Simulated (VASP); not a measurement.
Runs of VASP 6.6.1 on MnO. The structure is that of space group F-43m (No. 216), or close to it. The cells are those of the table. 

```tsv
level	potentials or basis	cell	gap on the mesh (eV)	pressure (GPa)	moment (μB)
PBEsol	VASP PAW PBE potentials, release 64 (Mn_pv, O)	a = 3.432, b = 3.432, c = 3.440 Å, angles 120.0, 120.0, 60.0°, 2 atoms	none	-8.1	5.00
LDA	VASP PAW LDA potentials, release 64 (Mn_pv, O)	a = 3.454, b = 3.454, c = 3.463 Å, angles 120.0, 120.0, 60.0°, 2 atoms	none	-14.3	4.97
r2SCAN	VASP PAW PBE potentials, release 64 (Mn_pv, O)	a = 3.432, b = 3.432, c = 3.440 Å, angles 120.0, 120.0, 60.0°, 2 atoms	-	-5.9	5.00
r2SCAN	VASP PAW PBE potentials, release 64 (Mn_pv, O)	a = 3.477, b = 3.477, c = 3.486 Å, angles 120.0, 120.0, 60.0°, 2 atoms	-	-9.5	5.00
r2SCAN	VASP PAW PBE potentials, release 64 (Mn_pv, O)	a = 3.409, b = 3.409, c = 3.417 Å, angles 120.0, 120.0, 60.0°, 2 atoms	-	-3.8	5.00
LDA	VASP PAW LDA potentials, release 64 (Mn_pv, O)	a = 3.385, b = 3.385, c = 3.394 Å, angles 120.0, 120.0, 60.0°, 2 atoms	none	-11.4	(a)
LDA	VASP PAW LDA potentials, release 64 (Mn_pv, O)	a = 3.432, b = 3.432, c = 3.440 Å, angles 120.0, 120.0, 60.0°, 2 atoms	none	-13.3	4.93
LDA	VASP PAW LDA potentials, release 64 (Mn_pv, O)	a = 3.362, b = 3.362, c = 3.370 Å, angles 120.0, 120.0, 60.0°, 2 atoms	none	-10.7	4.70
LDA	VASP PAW LDA potentials, release 64 (Mn_pv, O)	a = 3.477, b = 3.477, c = 3.486 Å, angles 120.0, 120.0, 60.0°, 2 atoms	none	-15.5	4.99
PBEsol	VASP PAW PBE potentials, release 64 (Mn_pv, O)	a = 3.454, b = 3.454, c = 3.463 Å, angles 120.0, 120.0, 60.0°, 2 atoms	none	(b)	5.00
PBE	VASP PAW PBE potentials, release 64 (Mn_pv, O)	a = 3.432, b = 3.432, c = 3.440 Å, angles 120.0, 120.0, 60.0°, 2 atoms	none	-3.6	5.00
```

Alike in all rows: task single point; spin collinear, ferromagnetic start; k mesh 9 × 9 × 9; cutoff (eV) 520; smearing fermi-dirac 0.05 eV.

**Question.** Estimate the missing entries.

**Answer.** (a) 4.80; (b) -9.8.

Caveats: the cell stands under tension; a cell with one magnetic atom can't hold antiferromagnetic order, which such compounds often take; semilocal functionals often make such compounds metallic where correlation or magnetic order opens a gap, which also shifts bond lengths; the PAW data sets were made with another functional, which shifts forces and pressure a little (at least some runs).

A gap of «none» marks levels without a gap at the run's occupations.

Wall-clock times with 2 atoms in the input: PBEsol single point (2 runs), 2.5 to 3.2 min each; LDA single point (5 runs), 2.4 to 3.5 min each; PBE single point, 5.9 min; r2SCAN single point (3 runs), 11 to 12 min each. They ran on one MPI rank of various AMD EPYC and Intel Xeon processors. Launch command: `mpirun -np 1 vasp_std > vasp.out`. Each time covers all that its run computed. The hosts were shared, so the times are rough.
